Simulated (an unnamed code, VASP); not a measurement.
**Two plane-wave programs on CaHf**

```
Ca Hf
1.0
     0.00000    2.85896    2.85896
     2.85896    0.00000    2.85896
     2.85896    2.85896    0.00000
Ca Hf
1 1
Direct
  0.00000 0.00000 0.00000
  0.50000 0.50000 0.50000
```

Change from the starting cell: species swapped into the TbSb type (Fm-3m, No. 225).

Alike in both runs: task relaxation of cell and atoms; functional PBE; k mesh 6 × 6 × 6; occupations gaussian, width 0.1 eV; no spin polarisation.

|  | VASP | unnamed code |
| --- | --- | --- |
| version | VASP 6.6.1 | unnamed code |
| potentials or method | VASP PAW PBE potentials, release 64 (Ca_sv, Hf_pv), cutoff 600 eV | scalar-relativistic, plane waves, PAW |
| valence electrons in the cell | 20 | 36 |

The unnamed code gave:

* gap on the k mesh at the Fermi level, each at its own relaxed structure (eV): none
* relaxed volume (Å³/atom): 31.26
* relaxed cell length with the largest relative difference (Å): 4.455

What did VASP give for the same quantities?

gap on the k mesh at the Fermi level, each at its own relaxed structure (eV): none; relaxed volume (Å³/atom): 31.59; relaxed cell length with the largest relative difference (Å): 4.470.

A gap of «none» marks a metal or a gap that the smearing closes. VASP's potentials hold 20 valence electrons a cell and the unnamed code's 36, so a difference there can come from the potentials and not from the codes.

Neither program's run includes spin-orbit coupling. Noted on VASP's run: the volume moved by over 15 %.

Cost of the runs:

|  | VASP | unnamed code |
| --- | --- | --- |
| wall time | not given | 7.7 s |
| run on | 1 core | 1 thread |
| processor | Intel Xeon 6975P-C | Arm Neoverse V1 |
| launch command | `mpirun -np 1 vasp_std > vasp.out` | `dft run input.yaml --threads 1 --pin off --max-ram 2560MiB --backend cpu --events-out ev --progress --plain --runs-dir out` |

Each run was timed once on a host shared with other jobs, which can slow it. The unnamed code's time covers its whole relaxation, of 5 steps. The unnamed code was a development build. These times show the scale of the cost.
